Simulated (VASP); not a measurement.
Wanted: the native input for a VASP 6.6.1 run.

```yaml
Task: single point
Functional: PBEsol
Dispersion: D3(BJ)
Potentials_or_basis: VASP PAW PBE potentials, release 64 (S, W_sv)
Cutoff: 400 eV
k_mesh: 12 × 12 × 1
Occupations: gaussian, width 0.04 eV
Spin: no spin polarisation
Dipole_correction: yes
Further_INCAR_settings: ALGO = Normal; EDIFF = 1e-06; NBANDS = 20; NELMDL = -8
```

The structure of WS2 lies in POSCAR:

```
WS2
1.0
    3.1943213661      0.0000000000      0.0000000000
   -1.5971606831      2.7663634509      0.0000000000
    0.0000000000      0.0000000000     25.9400000000
S W
2 1
Direct
    0.6666666667      0.3333333333      0.3041634398
    0.6666666667      0.3333333333      0.4231935688
    0.3333333333      0.6666666667      0.3637936817
```

These files were run (other wordings do the same):

INCAR

```
  PREC = Accurate
  ENCUT = 400
  EDIFF = 1E-6
  ISMEAR = 0
  SIGMA = 0.04
  LREAL = False
  LASPH = True
  NELM = 120
  ALGO = Normal
  ISIF = 2
  LWAVE = False
  LCHARG = True
  LDIPOL = True
  IDIPOL = 3
  DIPOL = 0.5 0.5 0.364
  GGA = PS
  IVDW = 12
  LELF = True
  LVHAR = True
  LVACPOTAV = True
  NBANDS = 20
  GGA_COMPAT = False
  NELMDL = -8
```

KPOINTS

```
Automatic mesh
0
Gamma
  12 12 1
```

Potentials or basis: VASP PAW PBE potentials, release 64 (S, W_sv).

Launch:

```bash
$ cat potpaw_PBE.64/S/POTCAR potpaw_PBE.64/W_sv/POTCAR > POTCAR
$ mpirun -np 1 vasp_std > vasp.out
```

It gave:

```
Largest force              : 0.135 eV/Å
Band gap on the k mesh     : 1.61 eV (least direct gap 1.71 eV)
Dispersion energy per atom : -0.242 eV
```

Caveat: the PAW data sets were made with another functional, which shifts forces and pressure a little; spin-orbit coupling is left out, which moves the levels of the heavy elements.

It took 120 s on 1 thread of Intel Xeon 8481C, on a shared host, peak memory 0.33 GiB.
